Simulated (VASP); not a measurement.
Write the native input for VASP 6.6.1 that does the following.

```yaml
Task: single point
Functional: PBEsol
Potentials_or_basis: VASP PAW PBE potentials, release 64 (H, Ge_d, N)
Cutoff: 520 eV
k_mesh: 2 × 2 × 1
Occupations: gaussian, width 0.05 eV
Spin: no spin polarisation
Dipole_correction: no
Further_INCAR_settings: LREAL = Auto; ALGO = Normal; EDIFF = 1e-07; NBANDS = 138
```

The structure of Ge8H3N lies in POSCAR:

```
Ge8H3N
1.0
    8.0044490000      0.0000000000      0.0000000000
    4.0022240000      6.9320560000      0.0000000000
    0.0000000000      0.0000000000     18.1747530000
H Ge N
6 16 2
Direct
    0.1666666218      0.1666667148      0.0550213805
    0.6666666843      0.1666667148      0.0550213805
    0.1666666218      0.6666667148      0.0550213805
    0.6666666843      0.6666667148      0.0550213805
    0.0057632135      0.4940369784      0.4446448873
    0.4993232298      0.4989932280      0.4445409519
    0.1666666218      0.1666667148      0.1403045202
    0.6666666843      0.1666667148      0.1403045202
    0.1666666218      0.6666667148      0.1403045202
    0.6666666843      0.6666667148      0.1403045202
   -0.1679555824      0.3334618185      0.1848943422
    0.3325927477      0.3325254441      0.1832770987
   -0.1719554420      0.8357542120      0.1862588724
    0.3329075465      0.8338042855      0.1841048404
   -0.1540957599      0.3144021052      0.3184351391
    0.3356032238      0.3350679798      0.3178343607
   -0.1442259579      0.8362703648      0.3222585198
    0.3202547695      0.8356124071      0.3188444432
    0.0044068662      0.0026249067      0.3887514730
    0.5081804029     -0.0093923073      0.3392174848
   -0.0028905550      0.4975294487      0.3592275504
    0.5074003910      0.4983195462      0.3591881001
    0.7203361625      0.0552977356      0.5709540592
    0.6948761215      0.0787128667      0.5113314057
```

These files were run (other wordings do the same):

INCAR

```
PREC = Accurate ; ENCUT = 520
EDIFF = 1E-7 ; ISMEAR = 0
SIGMA = 0.05 ; LREAL = Auto
LASPH = True ; NELM = 60
ALGO = Normal ; ISIF = 2
LWAVE = False ; LCHARG = False
GGA = PS ; NBANDS = 138
```

KPOINTS

```
Automatic mesh
0
Gamma
  2 2 1
```

Potentials or basis: VASP PAW PBE potentials, release 64 (H, Ge_d, N).

Run with:

```bash
$ cat potpaw_PBE.64/H/POTCAR potpaw_PBE.64/Ge_d/POTCAR potpaw_PBE.64/N/POTCAR > POTCAR
$ mpirun -np 1 vasp_std > vasp.out
```

It gave:

* Largest force: 1.908 eV/Å
* Band gap on the k mesh: 0.11 eV

Caveat: the k points lie up to 0.45 Å⁻¹ apart; the standard files for N, O and F lose accuracy on very short bonds; there is no dipole correction, which matters where the two faces differ; the PAW data sets were made with another functional, which shifts forces and pressure a little.

It took 13 min on 1 thread of AMD EPYC 9R45 96-Core Processor (Zen 5), with other jobs on the host, peak memory 1.1 GiB.
